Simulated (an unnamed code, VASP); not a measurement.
**HfZr4Ge3 in VASP and in the unnamed code**

```
Zr Hf Ge
1.0
     0.00000    0.00000    5.62286
     8.07210    0.00000    0.00000
    -4.03605    6.99064    0.00000
Zr Hf Ge
8 2 6
Direct
  0.00000 0.74671 0.74671
  0.00000 0.00000 0.25329
  0.00000 0.25329 0.00000
  0.25000 0.66667 0.33333
  0.50000 0.25329 0.25329
  0.50000 0.00000 0.74671
  0.50000 0.74671 0.00000
  0.75000 0.33333 0.66667
  0.75000 0.66667 0.33333
  0.25000 0.33333 0.66667
  0.00000 0.00000 0.61067
  0.00000 0.61067 0.00000
  0.00000 0.38933 0.38933
  0.50000 0.00000 0.38933
  0.50000 0.61067 0.61067
  0.50000 0.38933 0.00000
```

Alike in both runs: task single point; functional PBE; k mesh 4 × 3 × 3; occupations gaussian, width 0.2 eV; no spin polarisation.

|  | VASP | unnamed code |
| --- | --- | --- |
| version | VASP 6.6.1 | unnamed code |
| potentials or method | VASP PAW PBE potentials, release 64 (Zr_sv, Hf_pv, Ge_d) | scalar-relativistic, plane waves, PAW |
| plane-wave cutoff (eV) | 620 | 420 |
| valence electrons in the cell | 200 | 232 |

The unnamed code gave:

```
gap on the k mesh at the Fermi level (eV)                     : none
pressure (GPa)                                                : 0.2
traceless stress, the component that is largest in VASP (GPa) : -0.22
rms of the force components (eV/Å)                            : 0.035
```

**Question.** What did VASP give for the same quantities?

**Answer.** gap on the k mesh at the Fermi level (eV): none; pressure (GPa): 0.2; traceless stress, the component that is largest in VASP (GPa): -0.26; rms of the force components (eV/Å): 0.034.

Atom by atom the forces differ by 0.003 eV/Å (rms over components). A gap of «none» marks a metal or a gap that the smearing closes. VASP's potentials hold 200 valence electrons a cell and the unnamed code's 232, so a difference there can come from the potentials and not from the codes.

Spin-orbit coupling is off throughout.

Time and hardware:

- unnamed code: 32 s of wall time on 1 thread of an Intel Xeon Platinum 8488C (Sapphire Rapids), started by `dft run input.yaml --threads 1 --pin off --max-ram 2560MiB --backend cpu --events-out ev --progress --plain --runs-dir out`.

Each run was timed once on a host shared with other jobs, which can slow it. A run may also have computed things that aren't shown. The unnamed code was a development build.
